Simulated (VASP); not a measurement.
# MoSe2 in VASP: notebook, part 2 of 2

VASP 6.6.1.

## 4. Single point, PBE+D3(BJ)

This run uses another cell than the first one.

The input, INCAR:

```
SYSTEM = MoSe2
PREC = Accurate
ENCUT = 400
EDIFF = 1E-6
ISMEAR = 0
SIGMA = 0.1
LREAL = .FALSE.
LASPH = .TRUE.
NELM = 120
ALGO = Normal
ISIF = 2
LWAVE = .FALSE.
LCHARG = .FALSE.
LDIPOL = .TRUE.
IDIPOL = 3
DIPOL = 0.5 0.5 0.500
GGA = PE
IVDW = 12
NBANDS = 20
GGA_COMPAT = .FALSE.
NELMDL = -8
```

The input, KPOINTS:

```
Automatic mesh
0
G
  15 15 1
  0 0 0
```

The input, POSCAR:

```
MoSe2
1.0
    3.2340000000      0.0000000000      0.0000000000
   -1.6170000000      2.8007261559      0.0000000000
    0.0000000000      0.0000000000     32.0000000000
Mo Se
1 2
Direct
    0.0000000000      0.0000000000      0.5000000000
    0.3333333333      0.6666666667      0.5542500000
    0.6666666667      0.3333333333      0.4457500000
```

Potentials or basis: VASP PAW PBE potentials, release 64 (Mo_sv, Se).

Started as:

```bash
$ cat potpaw_PBE.64/Mo_sv/POTCAR potpaw_PBE.64/Se/POTCAR > POTCAR
$ mpirun -np 1 vasp_std > vasp.out
```

OUTCAR:

```text
SYSTEM = MoSe2
   PREC = Accurate
   ENCUT = 400
   EDIFF = 1E-6
   ISMEAR = 0
   LREAL = .FALSE.
   LASPH = .TRUE.
   NELM = 120
   ISIF = 2
   GGA = PE
   IVDW = 12
   NELMDL = -8
 IVDW          = 12

 ion  position               nearest neighbor table
   1  0.000  0.000  0.500-   2 2.55   3 2.55   3 2.55   2 2.55   3 2.55   2 2.55
   2  0.333  0.667  0.554-   1 2.55   1 2.55   1 2.55
   3  0.667  0.333  0.446-   1 2.55   1 2.55   1 2.55

  LATTYP: Found a hexagonal cell.
 ALAT       =     3.2340000000
 C/A-ratio  =     9.8948670377

  Lattice vectors:

 A1 = (   3.2340000000,   0.0000000000,   0.0000000000)
 A2 = (  -1.6170000000,   2.8007261559,   0.0000000000)
 A3 = (   0.0000000000,   0.0000000000,  32.0000000000)

Analysis of symmetry for initial positions (statically):
=====================================================================
 Subroutine PRICEL returns:
 Original cell was already a primitive cell.

 Routine SETGRP: Setting up the symmetry group for a
 hexagonal supercell.

 Subroutine GETGRP returns: Found 12 space group operations
 (whereof 12 operations were pure point group operations)
 out of a pool of 24 trial point group operations.

The static configuration has the point symmetry D_3d.

Analysis of symmetry for dynamics (positions and initial velocities):
=====================================================================
 Subroutine PRICEL returns:
 Original cell was already a primitive cell.

 Routine SETGRP: Setting up the symmetry group for a
 hexagonal supercell.

 Subroutine GETGRP returns: Found 12 space group operations
 (whereof 12 operations were pure point group operations)
 out of a pool of 24 trial point group operations.

The dynamic configuration has the point symmetry D_3d.

 Subroutine INISYM returns: Found 12 space group operations
 (whereof 12 operations are pure point group operations),
 and found     1 'primitive' translations

----------------------------------------------------------------------------------------

                                     Primitive cell

  volume of cell :     289.8415

  direct lattice vectors                    reciprocal lattice vectors
     3.234000000  0.000000000  0.000000000     0.309214595  0.178525130  0.000000000
    -1.617000000  2.800726156  0.000000000     0.000000000  0.357050259  0.000000000
     0.000000000  0.000000000 32.000000000     0.000000000  0.000000000  0.031250000

  length of vectors
     3.234000000  3.234000000 32.000000000     0.357050259  0.357050259  0.031250000

  position of ions in fractional coordinates (direct lattice)
     0.000000000  0.000000000  0.500000000
     0.333333333  0.666666667  0.554250000
     0.666666667  0.333333333  0.445750000

  ion indices of the primitive-cell ions
   primitive index   ion index
                 1           1
                 2           2
                 3           3

----------------------------------------------------------------------------------------

 KPOINTS: Automatic mesh

Automatic generation of k-mesh.
 Grid dimensions read from file:
 generate k-points for:   15   15    1

 Generating k-lattice:

  Cartesian coordinates                     Fractional coordinates (reciprocal lattice)
     0.020614306  0.011901675  0.000000000     0.066666667  0.000000000  0.000000000
     0.000000000  0.023803351  0.000000000     0.000000000  0.066666667  0.000000000
     0.000000000  0.000000000  0.031250000     0.000000000  0.000000000  1.000000000

  Length of vectors
     0.023803351  0.023803351  0.031250000

  Shift w.r.t. Gamma in fractional coordinates (k-lattice)
     0.000000000  0.000000000  0.000000000

 Subroutine IBZKPT returns following result:
 ===========================================

 Found     27 irreducible k-points:

 Following reciprocal coordinates:
            Coordinates               Weight
  0.000000  0.000000  0.000000      1.000000
  0.066667 -0.000000  0.000000      6.000000
  0.133333  0.000000  0.000000      6.000000
  0.200000  0.000000  0.000000      6.000000
  0.266667  0.000000  0.000000      6.000000
  0.333333 -0.000000  0.000000      6.000000
[... 16 lines left out ...]
  0.333333  0.200000  0.000000     12.000000
  0.400000  0.200000  0.000000      6.000000
 [... further k-points ...]
   k-points           NKPTS =     27   k-points in BZ     NKDIM =     27   number of bands    NBANDS=     20
   number of dos      NEDOS =    301   number of ions     NIONS =      3
   total plane-waves  NPLWV = 120960
   dimension x,y,z NGX =    24 NGY =   24 NGZ =  210
   dimension x,y,z NGXF=    48 NGYF=   48 NGZF=  420
   ions per type =               1   2
   NGX,Y,Z   is equivalent  to a cutoff of  12.34, 12.34, 10.91 a.u.
   NGXF,Y,Z  is equivalent  to a cutoff of  24.67, 24.67, 21.82 a.u.
 SYSTEM =  MoSe2
   PREC   = accura    normal or accurate (medium, high low for compatibility)
   ISTART =      0    job   : 0-new  1-cont  2-samecut
   ICHARG =      2    charge: 1-file 2-atom 10-const
   ISPIN  =      1    spin polarized calculation?
   LNONCOLLINEAR =      F non collinear calculations
   LSORBIT =      F    spin-orbit coupling
   LASPH  =      T    aspherical Exc in radial PAW
   ENCUT  =  400.0 eV  29.40 Ry    5.42 a.u.   5.27  5.27 52.18*2*pi/ulx,y,z
   NELM   =    120;   NELMIN=  2; NELMDL= -8     # of ELM steps
   EDIFF  = 0.1E-05   stopping-criterion for ELM
   LREAL  =      F    real-space projection
[... 7 lines left out ...]
   TEBEG  =    0.0;   TEEND  =   0.0 temperature during run
   PSTRESS=    0.0 pullay stress
   NELECT =      26.0000    total number of electrons
   NUPDOWN=      -1.0000    fix difference up-down
   EMIN   =  10.00;   EMAX   =-10.00  energy-range for DOS
   EFERMI =   0.00;   METHOD = LEGACY
   ISMEAR =     0;   SIGMA  =   0.10  broadening in eV -4-tet -1-fermi 0-gaus
   EFERMI_NEDOS =   21; number of points for ismear=-14 and -15
   IALGO  =     38    algorithm
   IMIX   =      4    mixing-type and parameters
     AMIX     =   0.40;   BMIX     =  1.00
     AMIX_MAG =   1.60;   BMIX_MAG =  1.00
  volume/ion in A,a.u.               =      96.61       651.98
  Fermi-wavevector in a.u.,A,eV,Ry     =   0.732845  1.384877  7.307178  0.537062
  Thomas-Fermi vector in A             =   1.825409
   LORBIT       =      0    0 simple, 1 ext, 2 COOP (PROOUT), +10 PAW based schemes
   GGA     = PE    functional components
   LHFCALC =     F    Hartree Fock is set to
   AEXX    =    0.0000 exact exchange contribution
   IVDW    =    12    specifies the selected vdW correction
   LEPSILON=     F    determine dielectric tensor
   LRPA    =     F    only Hartree local field effects (RPA)
 non-spin polarized calculation
 Gauss-broadening in eV      SIGMA  =   0.10
  energy-cutoff  :      400.00
  volume of cell :      289.84
 maximum number of plane-waves:      5293
 NGX is ok and might be reduce to    24
   NGX = 11   NGY = 11   NGZ =105

 number of electron      26.0000003 magnetization

 dipolmoment           0.000000      0.000000     -0.000000 electrons x Angstroem

 Free energy of the ion-electron system (eV)
  ---------------------------------------------------
  ext. energy  EPLUGINS =         0.00000000
  ---------------------------------------------------
  free energy    TOTEN  =       -19.26525913 eV

  energy without entropy =      -19.25993790  energy(sigma->0) =      -19.26259851

 E-fermi :  -2.1655     XC(G=0):  -2.5919

 val. band max:       -2.1964835737   @ k =   0.2000   0.2000   0.0000
 cond. band min:      -2.0479690691   @ k =   0.2000   0.1333   0.0000
 fundamental gap:      0.1485145046
 Fermi energy:        -2.1654617629

 k-point     1 :       0.0000    0.0000    0.0000
  band No.  band energies     occupation
      1     -63.7500      2.00000
      2     -37.8739      2.00000
      3     -37.7252      2.00000
      4     -37.7252      2.00000
      5     -17.2477      2.00000
      6     -16.4206      2.00000
[... 12 lines left out ...]
     19       1.9318      0.00000
     20       2.4115      0.00000
[... 507 lines left out ...]
 k-point    24 :       0.4000    0.2000    0.0000
  band No.  band energies     occupation
      1     -63.7176      2.00000
      2     -37.9940      2.00000
      3     -37.8636      2.00000
      4     -37.8051      2.00000
      5     -15.2493      2.00000
      6     -14.9572      2.00000
[... 12 lines left out ...]
     19       3.9742      0.00000
     20       5.8203      0.00000

 [... further k-points ...]

------------------------ aborting loop because EDIFF is reached ----------------------------------------

 vacuum level on the upper side and lower side of the slab       (xc-potential included)        -0.008        -0.008

 Edisp (eV)   -1.06103

 E8    (eV) :    -0.4876

  FORCE on cell =-STRESS in cart. coord.  units (eV):
  Direction    XX          YY          ZZ          XY          YZ          ZX
  --------------------------------------------------------------------------------------
  -------------------------------------------------------------------------------------
  Total      -0.02909    -0.02909     0.00767     0.00000     0.00000     0.00000
  in kB      -0.16082    -0.16082     0.04241     0.00000     0.00000     0.00000
  external pressure =       -0.09 kB  Pullay stress =        0.00 kB

 VOLUME and BASIS-vectors are now :
 -----------------------------------------------------------------------------
  energy-cutoff  :      400.00
  volume of cell :      289.84
      direct lattice vectors                 reciprocal lattice vectors
     3.234000000  0.000000000  0.000000000     0.309214595  0.178525130  0.000000000
    -1.617000000  2.800726156  0.000000000     0.000000000  0.357050259  0.000000000
     0.000000000  0.000000000 32.000000000     0.000000000  0.000000000  0.031250000

 POSITION                                       TOTAL-FORCE (eV/Angst)
 -----------------------------------------------------------------------------------
      0.00000      0.00000     16.00000         0.000000      0.000000      0.000000
     -0.00000      1.86715     17.73600         0.000000     -0.000000      0.037245
      1.61700      0.93358     14.26400        -0.000000      0.000000     -0.037245
 -----------------------------------------------------------------------------------
    total drift:                               -0.000000      0.000000      0.000000

  FREE ENERGIE OF THE ION-ELECTRON SYSTEM (eV)
  ---------------------------------------------------
  free  energy   TOTEN  =       -20.3262872869 eV

  energy  without entropy=      -20.3209660576  energy(sigma->0) =      -20.32362667

 vacuum level on the upper side and lower side of the slab         2.374         2.374
```

OSZICAR:

```text
N       E                     dE             d eps       ncg     rms          rms(c)
DAV:   1     0.124600388003E+03    0.12460E+03   -0.11360E+04  1512   0.781E+02
DAV:   2    -0.927852950736E+01   -0.13388E+03   -0.12971E+03  1568   0.180E+02
DAV:   3    -0.201239414806E+02   -0.10845E+02   -0.10688E+02  1488   0.464E+01
DAV:   4    -0.202485993651E+02   -0.12466E+00   -0.12396E+00  1400   0.539E+00
[... 16 lines left out ...]
DAV:  21    -0.192652442951E+02   -0.39766E-04   -0.13705E-06  1120   0.335E-03    0.112E-03
DAV:  22    -0.192652532413E+02   -0.89462E-05   -0.16100E-07   992   0.131E-03    0.361E-04
DAV:  23    -0.192652567511E+02   -0.35098E-05   -0.58591E-08   888   0.727E-04    0.230E-04
DAV:  24    -0.192652583903E+02   -0.16393E-05   -0.34681E-08   856   0.576E-04    0.839E-05
DAV:  25    -0.192652591285E+02   -0.73814E-06   -0.13326E-08   820   0.309E-04
   1 F= -.20326287E+02 E0= -.20323627E+02  d E =-.532123E-02
```

stdout:

```text
POSCAR found type information on POSCAR MoSe
 POSCAR found :  2 types and       3 ions
 scaLAPACK will be used
 LDA part: xc-table for (Slater+PW92), standard interpolation
 POSCAR, INCAR and KPOINTS ok, starting setup
 FFT: planning ... GRIDC
 FFT: planning ... GRID_SOFT
 FFT: planning ... GRID
 WAVECAR not read
 entering main loop
```

It took 2.7 min on 1 thread of Intel Xeon 8481C, shared host; peak memory 0.38 GiB.

Results:

```yaml
Free_energy: -20.3263 eV
Largest_force: 0.037 eV/Å
Band_gap_on_the_k_mesh: zero (bands 13 and 14 overlap by 0.30 eV)
Dispersion_energy_per_atom: -0.354 eV
```

Forces on the atoms (eV/Å):
```
Mo   0.000  0.000  0.000
Se   0.000  0.000  0.037
Se   0.000  0.000 -0.037
```

Levels at points of the mesh, in eV from the Fermi level:
```
           k point  band 11  band 12  band 13  band 14  band 15  band 16
(0.00, 0.00, 0.00)    -1.41    -0.71    -0.71     0.71     0.71     3.37
```

## 5. Summary

| cell | gap on the mesh (eV) | largest force (eV/Å) |
| --- | --- | --- |
| a = 3.396, b = 3.396, c = 32.000 Å, angles 90.0, 90.0, 120.0°, 3 atoms, atomic positions A | none | 1.29 |
| a = 3.396, b = 3.396, c = 32.000 Å, angles 90.0, 90.0, 120.0°, 3 atoms, atomic positions B | none | 0.46 |
| a = 3.234, b = 3.234, c = 32.000 Å, angles 90.0, 90.0, 120.0°, 3 atoms, atomic positions C | none | 0.04 |

Alike in all rows: task single point; level PBE+D3(BJ); potentials or basis VASP PAW PBE potentials, release 64 (Mo_sv, Se); no spin polarisation; k mesh 15 × 15 × 1; cutoff (eV) 400; smearing gaussian 0.1 eV.

Total energies depend on the potentials used, so only differences within one code and one set of settings carry meaning.

The gap in the log of VASP goes by the Fermi energy; the results here count the filled bands.